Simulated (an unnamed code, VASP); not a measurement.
**SnTe: VASP beside the unnamed code**

File INCAR:

```
SYSTEM = SnTe
ALGO = Normal
EDIFF = 1E-7
EDIFFG = -0.01
ENCUT = 500
GGA = PE
GGA_COMPAT = .False.
IBRION = 2
ISIF = 3
ISMEAR = 1
IVDW = 13
LASPH = .True.
LCHARG = .False.
LREAL = .False.
LWAVE = .False.
NELM = 120
NELMIN = 4
NSW = 60
PREC = Accurate
SIGMA = 0.01
```

File KPOINTS:

```
k-points
0
Gamma
  5 5 5
  0 0 0
```

POSCAR

```
SnTe
1.0
    0.0000000000      3.1508500000      3.1508500000
    3.1508500000      0.0000000000      3.1508500000
    3.1508500000      3.1508500000      0.0000000000
Sn Te
1 1
Direct
    0.0000000000      0.0000000000      0.0000000000
    0.5000000000      0.5000000000      0.5000000000
```

Input for the unnamed code:

```yaml
crystal:
  lattice:
    - [0.0, 3.15085, 3.15085]
    - [3.15085, 0.0, 3.15085]
    - [3.15085, 3.15085, 0.0]
  atoms:
    - { symbol: Sn, position: [0.0, 0.0, 0.0] }
    - { symbol: Te, position: [0.5, 0.5, 0.5] }
basis:
  ecutwfc: 420.0
kpoints:
  mp_grid:
    grid: [5, 5, 5]
hamiltonian:
  xc: pbe
  dispersion: d4
scf:
  occupations:
    method: cold
    width: 0.01
relax:
  max_steps: 40
  cell: {}
```

Alike in both runs: task relaxation of cell and atoms; functional PBE; dispersion D4; k mesh 5 × 5 × 5; no spin polarisation.

```csv
,VASP,unnamed code
version,VASP 6.6.1,unnamed code
potentials or method,"VASP PAW PBE potentials, release 64 (Sn_d, Te), cutoff 500 eV","plane waves, PAW"
occupations,"methfessel-paxton of order 1, width 0.01 eV","cold, width 0.01 eV"
valence electrons in the cell,20,30
```

```csv
,VASP,unnamed code,unnamed code less VASP
relaxed volume (Å³/atom),31.28,31.28,0.000
relaxed length of the cell vector where the two differ most in proportion (Å),4.456,4.456,0.0000
```

VASP's potentials hold 20 valence electrons a cell and the unnamed code's 30, so a difference there can come from the potentials and not from the codes. The unnamed code's warnings: relaxed geometry near dispersion switch.

Spin-orbit coupling is off throughout. Noted on VASP's run: the relaxation stopped at its first step, so nothing moved.
